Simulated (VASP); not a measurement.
# SrAlO (P4mm) in VASP: single point with PBE

Aim: the single point of SrAlO with PBE.

All numbers are computed with VASP 6.6.1; they aren't measurements. Logs are shortened: lines on timing, memory, paths and dates and some standing lists are left out, and cuts for length are marked.

## (1) The cell of the first run

The structure is tetragonal, space group P4mm (No. 99). Conventional cell: a = 4.254 Å, b = 4.254 Å, c = 3.326 Å, α = 90.00°, β = 90.00°, γ = 90.00°. Sr (site symmetry 4mm) has 8 O at 3.08 to 4.03 Å and 8 Al at 3.17 to 3.80 Å and 6 Sr at 3.33 to 4.25 Å within 4.3 Å. Al (site symmetry 4mm) has 2 O at 1.64 to 1.68 Å within 2.2 Å. O (site symmetry 4mm) has 2 Al at 1.64 to 1.68 Å within 2.2 Å.

The cell was generated, and may not be a known phase.

## (2) Single point, PBE, collinear spin, ferromagnetic start

File INCAR:

```
SYSTEM = SrAlO
PREC = Accurate
ENCUT = 600
EDIFF = 1E-6
ISMEAR = 0
SIGMA = 0.1
LREAL = .FALSE.
LASPH = .TRUE.
NELM = 200
ALGO = Normal
ISIF = 2
LWAVE = .FALSE.
LCHARG = .FALSE.
ISPIN = 2
MAGMOM = 0 0 1
LORBIT = 11
GGA = PE
NBANDS = 20
GGA_COMPAT = .FALSE.
```

File KPOINTS:

```
Automatic mesh
0
G
  4 4 6
  0 0 0
```

File POSCAR:

```
SrAlO
1.0
    4.2541686000      0.0000000000      0.0000000000
    0.0000000000      4.2541686000      0.0000000000
    0.0000000000      0.0000000000      3.3255169200
Sr Al O
1 1 1
Direct
    0.0000000000      0.0000000000      0.8664171500
    0.5000000000      0.5000000000      0.5648841700
    0.5000000000      0.5000000000      0.0586832100
```

Potentials or basis: VASP PAW PBE potentials, release 64 (Sr_sv, Al, O).

Started as:

```
$ cat potpaw_PBE.64/Sr_sv/POTCAR potpaw_PBE.64/Al/POTCAR potpaw_PBE.64/O/POTCAR > POTCAR
$ mpirun -np 1 vasp_std > vasp.out
```

OUTCAR:

```text
SYSTEM = SrAlO
   PREC = Accurate
   ENCUT = 600
   EDIFF = 1E-6
   ISMEAR = 0
   LREAL = .FALSE.
   LASPH = .TRUE.
   NELM = 200
   ISIF = 2
   ISPIN = 2
   LORBIT = 11
   GGA = PE

 ion  position               nearest neighbor table
   1  0.000  0.000  0.866-   3 3.08   3 3.08   3 3.08   3 3.08   2 3.17   2 3.17   2 3.17   2 3.17
                             2 3.80   2 3.80   2 3.80   2 3.80
   2  0.500  0.500  0.565-   3 1.64   3 1.68   1 3.17   1 3.17   1 3.17   1 3.17   1 3.80   1 3.80
                             1 3.80   1 3.80
   3  0.500  0.500  0.059-   2 1.64   2 1.68   1 3.08   1 3.08   1 3.08   1 3.08

  LATTYP: Found a simple tetragonal cell.
 ALAT       =     4.2541686000
 C/A-ratio  =     0.7817078336

  Lattice vectors:

 A1 = (   4.2541686000,   0.0000000000,   0.0000000000)
 A2 = (   0.0000000000,   4.2541686000,   0.0000000000)
 A3 = (   0.0000000000,   0.0000000000,   3.3255169200)

Analysis of symmetry for initial positions (statically):
=====================================================================
 Subroutine PRICEL returns:
 Original cell was already a primitive cell.

 Routine SETGRP: Setting up the symmetry group for a
 simple tetragonal supercell.

 Subroutine GETGRP returns: Found  8 space group operations
 (whereof  8 operations were pure point group operations)
 out of a pool of 16 trial point group operations.

The static configuration has the point symmetry C_4v.

Analysis of symmetry for dynamics (positions and initial velocities):
=====================================================================
 Subroutine PRICEL returns:
 Original cell was already a primitive cell.

 Routine SETGRP: Setting up the symmetry group for a
 simple tetragonal supercell.

 Subroutine GETGRP returns: Found  8 space group operations
 (whereof  8 operations were pure point group operations)
 out of a pool of 16 trial point group operations.

The dynamic configuration has the point symmetry C_4v.

Analysis of structural, dynamic, and magnetic symmetry:
=====================================================================
 Subroutine PRICEL returns:
 Original cell was already a primitive cell.

 Routine SETGRP: Setting up the symmetry group for a
 simple tetragonal supercell.

 Subroutine GETGRP returns: Found  8 space group operations
 (whereof  8 operations were pure point group operations)
 out of a pool of 16 trial point group operations.

The overall configuration has the point symmetry C_4v.

 Subroutine INISYM returns: Found  8 space group operations
 (whereof  8 operations are pure point group operations),
 and found     1 'primitive' translations

----------------------------------------------------------------------------------------

                                     Primitive cell

  volume of cell :      60.1850

  direct lattice vectors                    reciprocal lattice vectors
     4.254168600  0.000000000  0.000000000     0.235063556  0.000000000  0.000000000
     0.000000000  4.254168600  0.000000000     0.000000000  0.235063556  0.000000000
     0.000000000  0.000000000  3.325516920     0.000000000  0.000000000  0.300705131

  length of vectors
     4.254168600  4.254168600  3.325516920     0.235063556  0.235063556  0.300705131

  position of ions in fractional coordinates (direct lattice)
     0.000000000  0.000000000  0.866417150
     0.500000000  0.500000000  0.564884170
     0.500000000  0.500000000  0.058683210

  ion indices of the primitive-cell ions
   primitive index   ion index
                 1           1
                 2           2
                 3           3

----------------------------------------------------------------------------------------

 KPOINTS: Automatic mesh

Automatic generation of k-mesh.
 Grid dimensions read from file:
 generate k-points for:    4    4    6

 Generating k-lattice:

  Cartesian coordinates                     Fractional coordinates (reciprocal lattice)
     0.058765889  0.000000000  0.000000000     0.250000000  0.000000000  0.000000000
     0.000000000  0.058765889  0.000000000     0.000000000  0.250000000  0.000000000
     0.000000000  0.000000000  0.050117522     0.000000000  0.000000000  0.166666667

  Length of vectors
     0.058765889  0.058765889  0.050117522

  Shift w.r.t. Gamma in fractional coordinates (k-lattice)
     0.000000000  0.000000000  0.000000000

 Subroutine IBZKPT returns following result:
 ===========================================

 Found     24 irreducible k-points:

 Following reciprocal coordinates:
            Coordinates               Weight
  0.000000  0.000000  0.000000      1.000000
  0.250000  0.000000  0.000000      4.000000
  0.500000  0.000000  0.000000      2.000000
  0.250000  0.250000  0.000000      4.000000
  0.500000  0.250000  0.000000      4.000000
  0.500000  0.500000  0.000000      1.000000
[... 16 lines left out ...]
  0.500000  0.250000  0.500000      4.000000
  0.500000  0.500000  0.500000      1.000000
   k-points           NKPTS =     24   k-points in BZ     NKDIM =     24   number of bands    NBANDS=     20
   number of dos      NEDOS =    301   number of ions     NIONS =      3
   total plane-waves  NPLWV =  36288
   dimension x,y,z NGX =    36 NGY =   36 NGZ =   28
   dimension x,y,z NGXF=    72 NGYF=   72 NGZF=   56
   ions per type =               1   1   1
   NGX,Y,Z   is equivalent  to a cutoff of  14.07, 14.07, 14.00 a.u.
   NGXF,Y,Z  is equivalent  to a cutoff of  28.14, 28.14, 27.99 a.u.
 SYSTEM =  SrAlO
   PREC   = accura    normal or accurate (medium, high low for compatibility)
   ISTART =      0    job   : 0-new  1-cont  2-samecut
   ICHARG =      2    charge: 1-file 2-atom 10-const
   ISPIN  =      2    spin polarized calculation?
   LNONCOLLINEAR =      F non collinear calculations
   LSORBIT =      F    spin-orbit coupling
   LASPH  =      T    aspherical Exc in radial PAW
   ENCUT  =  600.0 eV  44.10 Ry    6.64 a.u.   8.50  8.50  6.64*2*pi/ulx,y,z
   NELM   =    200;   NELMIN=  2; NELMDL= -5     # of ELM steps
   EDIFF  = 0.1E-05   stopping-criterion for ELM
   LREAL  =      F    real-space projection
   EDIFFG = 0.1E-04   stopping-criterion for IOM
   NSW    =      0    number of steps for IOM
   IBRION =     -1    ionic relax: 0-MD 1-quasi-New 2-CG
   NFREE  =      0    steps in history (QN), initial steepest desc. (CG)
   ISIF   =      2    stress and relaxation
   ISYM   =      2    0-nonsym 1-usesym 2-fastsym
   POTIM  = 0.5000    time-step for ionic-motion
   TEBEG  =    0.0;   TEEND  =   0.0 temperature during run
   PSTRESS=    0.0 pullay stress
   NELECT =      19.0000    total number of electrons
   NUPDOWN=      -1.0000    fix difference up-down
   EMIN   =  10.00;   EMAX   =-10.00  energy-range for DOS
   EFERMI =   0.00;   METHOD = LEGACY
   ISMEAR =     0;   SIGMA  =   0.10  broadening in eV -4-tet -1-fermi 0-gaus
   EFERMI_NEDOS =   21; number of points for ismear=-14 and -15
   IALGO  =     38    algorithm
   IMIX   =      4    mixing-type and parameters
     AMIX     =   0.40;   BMIX     =  1.00
     AMIX_MAG =   1.60;   BMIX_MAG =  1.00
  volume/ion in A,a.u.               =      20.06       135.38
  Fermi-wavevector in a.u.,A,eV,Ry     =   1.114713  2.106503 16.906405  1.242586
  Thomas-Fermi vector in A             =   2.251311
   LORBIT       =     11    0 simple, 1 ext, 2 COOP (PROOUT), +10 PAW based schemes
   GGA     = PE    functional components
   LHFCALC =     F    Hartree Fock is set to
   AEXX    =    0.0000 exact exchange contribution
   IVDW    =     0    specifies the selected vdW correction
   LEPSILON=     F    determine dielectric tensor
   LRPA    =     F    only Hartree local field effects (RPA)
 spin polarized calculation
 Gauss-broadening in eV      SIGMA  =   0.10
  energy-cutoff  :      600.00
  volume of cell :       60.19
 maximum number of plane-waves:      2028
 NGX is ok and might be reduce to    36

 number of electron      19.0000000 magnetization       1.0000000

 number of electron      19.0000004 magnetization      -0.0093851

 Free energy of the ion-electron system (eV)
  ---------------------------------------------------
  ext. energy  EPLUGINS =         0.00000000
  ---------------------------------------------------
  free energy    TOTEN  =       -13.11166689 eV

  energy without entropy =      -13.09955592  energy(sigma->0) =      -13.10561141

 E-fermi :   4.5413     XC(G=0):  -9.3278

 val. band max:        4.5397200991   @ k =   0.0000   0.0000   0.0000
 cond. band min:       4.5573270509   @ k =   0.5000   0.5000   0.0000
 fundamental gap:      0.0176069518
 Fermi energy:         4.5413134020

 spin component 1

 k-point     1 :       0.0000    0.0000    0.0000
  band No.  band energies     occupation
      1     -31.3169      1.00000
      2     -16.0764      1.00000
      3     -13.3445      1.00000
      4     -13.3445      1.00000
      5     -12.9145      1.00000
      6      -2.5477      1.00000
[... 12 lines left out ...]
     19      15.3437      0.00000
[... 512 lines left out ...]
      3     -13.8635      1.00000
      4     -13.3258      1.00000
      5     -13.3258      1.00000
      6      -4.2739      1.00000
[... 12 lines left out ...]
     19      14.1831      0.00000
     20      15.1536      0.00000
 Fermi energy:         4.5413134020

 spin component 2

 k-point     1 :       0.0000    0.0000    0.0000
  band No.  band energies     occupation
      1     -31.3180      1.00000
      2     -16.0777      1.00000
      3     -13.3456      1.00000
      4     -13.3456      1.00000
      5     -12.9162      1.00000
      6      -2.5482      1.00000
[... 12 lines left out ...]
     19      15.3368      0.00000
[... 513 lines left out ...]
      4     -13.3268      1.00000
      5     -13.3268      1.00000
      6      -4.2747      1.00000
[... 12 lines left out ...]
     19      14.1802      0.00000
     20      15.1497      0.00000

------------------------ aborting loop because EDIFF is reached ----------------------------------------

  FORCE on cell =-STRESS in cart. coord.  units (eV):
  Direction    XX          YY          ZZ          XY          YZ          ZX
  --------------------------------------------------------------------------------------
  -------------------------------------------------------------------------------------
  Total        1.0167546      1.0167546     14.2211797      0.0000000      0.0000000      0.0000000
  in kB       27.0668790     27.0668790    378.5799839      0.0000000      0.0000000      0.0000000
  external PRESSURE =     144.2379140 kB  Pullay stress =       0.0000000 kB

 VOLUME and BASIS-vectors are now :
 -----------------------------------------------------------------------------
  energy-cutoff  :      600.00
  volume of cell :       60.19
      direct lattice vectors                 reciprocal lattice vectors
     4.254168600  0.000000000  0.000000000     0.235063556  0.000000000  0.000000000
     0.000000000  4.254168600  0.000000000     0.000000000  0.235063556  0.000000000
     0.000000000  0.000000000  3.325516920     0.000000000  0.000000000  0.300705131

 POSITION                                       TOTAL-FORCE (eV/Angst)
 -----------------------------------------------------------------------------------
      0.00000      0.00000      2.88128         0.000000     -0.000000      2.061802
      2.12708      2.12708      1.87853         0.000000      0.000000     -2.258867
      2.12708      2.12708      0.19515         0.000000      0.000000      0.197065
 -----------------------------------------------------------------------------------
    total drift:                                0.000000      0.000000     -0.000575

  FREE ENERGIE OF THE ION-ELECTRON SYSTEM (eV)
  ---------------------------------------------------
  free  energy   TOTEN  =       -13.1116668878 eV

  energy  without entropy=      -13.0995559247  energy(sigma->0) =      -13.10561141

 total charge

# of ion       s       p       d       tot
------------------------------------------
    1        2.044   5.753   0.269   8.066
    2        0.421   0.432   0.000   0.854
    3        1.598   3.567   0.000   5.165
--------------------------------------------------
tot          4.064   9.752   0.269  14.085

 magnetization (x)

# of ion       s       p       d       tot
------------------------------------------
    1       -0.000  -0.000  -0.001  -0.002
    2        0.000  -0.000   0.000  -0.000
    3        0.000  -0.001   0.000  -0.001
--------------------------------------------------
tot         -0.000  -0.001  -0.001  -0.002
```

Run time: 64 s. Hardware: 1 thread of Intel Xeon (Emerald Rapids), shared host; peak memory 0.24 GiB.

What came out:

```yaml
Free_energy: -13.1117 eV
Pressure: 14.4 GPa
Largest_force: 2.259 eV/Å
Net_moment: -0.01 μB per cell
Valence_electrons_inside_the_program's_atomic_spheres: Sr 8.07; Al 0.85; O 5.17
```

Forces on the atoms (eV/Å):
```
Sr   0.000  0.000  2.062
Al   0.000  0.000 -2.259
O    0.000  0.000  0.197
```

Levels at points of the mesh, in eV from the Fermi level:
Spin up:
```tsv
k point	band 7	band 8	band 9	band 10	band 11	band 12	band 13	band 14
(0.00, 0.00, 0.00)	-5.48	-5.48	-3.88	0.00	1.28	3.24	4.26	4.26
(0.50, 0.00, 0.00)	-6.45	-5.75	-1.62	-0.51	1.65	3.12	4.72	5.03
(0.50, 0.50, 0.00)	-5.87	-5.87	-1.02	0.03	1.50	1.50	4.20	5.42
(0.00, 0.00, 0.50)	-5.12	-5.12	-0.52	0.95	0.95	1.79	1.82	4.31
(0.50, 0.00, 0.50)	-5.57	-5.27	-0.72	-0.58	2.01	2.04	3.72	3.84
(0.50, 0.50, 0.50)	-5.38	-5.38	-1.18	-1.18	1.61	4.65	5.12	5.12
```
Spin down:
```
           k point  band 6  band 7  band 8  band 9  band 10  band 11  band 12  band 13  band 14  band 15
(0.00, 0.00, 0.00)   -7.09   -5.48   -5.48   -3.89    -0.01     1.27     3.24     4.25     4.25     6.38
(0.50, 0.00, 0.00)   -7.05   -6.45   -5.75   -1.62    -0.52     1.64     3.12     4.72     5.02     5.75
(0.50, 0.50, 0.00)   -7.05   -5.87   -5.87   -1.02     0.02     1.50     1.50     4.20     5.42     5.55
(0.00, 0.00, 0.50)   -8.99   -5.13   -5.13   -0.53     0.95     0.95     1.79     1.81     4.31     5.40
(0.50, 0.00, 0.50)   -8.88   -5.57   -5.27   -0.73    -0.58     2.00     2.04     3.71     3.84     6.12
(0.50, 0.50, 0.50)   -8.82   -5.38   -5.38   -1.18    -1.18     1.61     4.64     5.11     5.11     5.23
```

Caveat: the k points lie up to 0.37 Å⁻¹ apart; forces of over 1 eV/Å act on the atoms, so gaps and moduli don't describe the material at rest.
